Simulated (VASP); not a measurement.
Write the native input for VASP 6.6.1 that does the following.

```
Task                   : single point
Functional             : PBE
Potentials or basis    : VASP PAW PBE potentials, release 64 (Na_pv, H)
Cutoff                 : 500 eV
k mesh                 : 10 × 10 × 10
Occupations            : gaussian, width 0.1 eV
Spin                   : no spin polarisation
Dipole correction      : no
Further INCAR settings : ALGO = Normal; EDIFF = 1e-06; NBANDS = 16
```

The structure of NaH6 lies in POSCAR:

```
NaH6
1.0
    4.0335219257      0.0000000000      0.0000000000
    0.0000000000      4.0335219257      0.0000000000
    0.0000000000      0.0000000000      4.0335219257
Na H
1 6
Direct
    0.5000000000      0.5000000000      0.5000000000
    0.0000000000      0.0000000000      0.3991693561
    0.0000000000      0.0000000000      0.6008306439
    0.3991693561      0.0000000000      0.0000000000
    0.6008306439      0.0000000000      0.0000000000
    0.0000000000      0.3991693561      0.0000000000
    0.0000000000      0.6008306439      0.0000000000
```

The cell was generated, and may not be a known phase.

One way to write it, as run:

INCAR

```
SYSTEM = NaH6
PREC     = Accurate       ! precision mode
ENCUT    = 500            ! plane-wave cutoff, eV
EDIFF    = 1E-6           ! SCF threshold, eV
ISMEAR   = 0              ! smearing method
SIGMA    = 0.1            ! smearing width, eV
LREAL    = .FALSE.        ! projectors in reciprocal space
LASPH    = .TRUE.         ! aspherical terms in the spheres
NELM     = 120            ! most SCF steps
ALGO     = Normal         ! electronic algorithm
ISIF     = 2              ! what is computed and relaxed
LWAVE    = .FALSE.        ! write WAVECAR
LCHARG   = .TRUE.         ! write CHGCAR
GGA      = PE             ! functional
LELF     = .TRUE.         ! ELF
LVHAR    = .TRUE.       
NBANDS   = 16             ! bands
GGA_COMPAT= .FALSE.
```

KPOINTS

```
regular mesh
0
G
  10 10 10
  0 0 0
```

Potentials or basis: VASP PAW PBE potentials, release 64 (Na_pv, H).

Launch:

```console
$ cat potpaw_PBE.64/Na_pv/POTCAR potpaw_PBE.64/H/POTCAR > POTCAR
$ mpirun -np 1 vasp_std > vasp.out
```

It gave:

```json
{
 "Pressure": "-0.2 GPa",
 "Largest force": "0.006 eV/Å",
 "Band gap on the k mesh": "zero (an odd number of electrons rules out a gap without spin polarisation)"
}
```

Caveat: an odd number of electrons without spin polarisation forces a metal; a magnetic or distorted state may lie lower.

Wall time 49 s on 1 thread of Intel Xeon 8481C (shared host), peak memory 0.19 GiB.
